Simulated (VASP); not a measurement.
Set up this calculation in VASP 6.6.1, as the native input.

* Task: single point
* Functional: LDA
* Potentials or basis: VASP PAW LDA potentials, release 64 (Zr_sv, O)
* Cutoff: 600 eV
* k mesh: 4 × 4 × 4
* Occupations: gaussian, width 0.1 eV
* Spin: no spin polarisation
* Dipole correction: no
* Further INCAR settings: ALGO = Normal; EDIFF = 1e-06; NBANDS = 60

The structure of ZrO2 lies in POSCAR:

```
ZrO2
1.0
    5.2834025400      0.0000000000      0.0000000000
    0.0000000000      5.0746664800      0.0000000000
    0.0000000000      0.0000000000      5.1011080300
Zr O
4 8
Direct
    0.0302740600      0.7335374500      0.7490553700
    0.5302740600      0.2664625500      0.7490553700
    0.9697259400      0.2664625500      0.2490553700
    0.4697259400      0.7335374500      0.2490553700
    0.2298769000      0.4632981100      0.5008350400
    0.3650308500      0.9326396500      0.6061105800
    0.8650308500      0.0673603500      0.6061105800
    0.7298769000      0.5367018900      0.5008350400
    0.1349691500      0.9326396500      0.1061105800
    0.7701231000      0.5367018900      0.0008350400
    0.6349691500      0.0673603500      0.1061105800
    0.2701231000      0.4632981100      0.0008350400
```

One way to write it, as run:

INCAR

```
PREC = Accurate
ENCUT = 600
EDIFF = 1E-6
ISMEAR = 0
SIGMA = 0.1
LREAL = F
LASPH = T
NELM = 120
ALGO = Normal
ISIF = 2
LWAVE = F
LCHARG = T
LELF = T
LVHAR = T
NBANDS = 60
GGA_COMPAT = F
```

KPOINTS

```
Automatic mesh
0
Gamma
  4 4 4
```

Potentials or basis: VASP PAW LDA potentials, release 64 (Zr_sv, O).

Command:

```console
$ cat potpaw_LDA.64/Zr_sv/POTCAR potpaw_LDA.64/O/POTCAR > POTCAR
$ mpirun -np 1 vasp_std > vasp.out
```

It gave:

```yaml
Pressure: -8.3 GPa
Largest_force: 0.091 eV/Å
Band_gap_on_the_k_mesh: 3.77 eV (least direct gap 3.90 eV)
```

Caveat: the cell stands under tension.

Wall time 4.9 min on 1 thread of Oxide Virtual Turin-like Processor (shared host), peak memory 0.29 GiB.
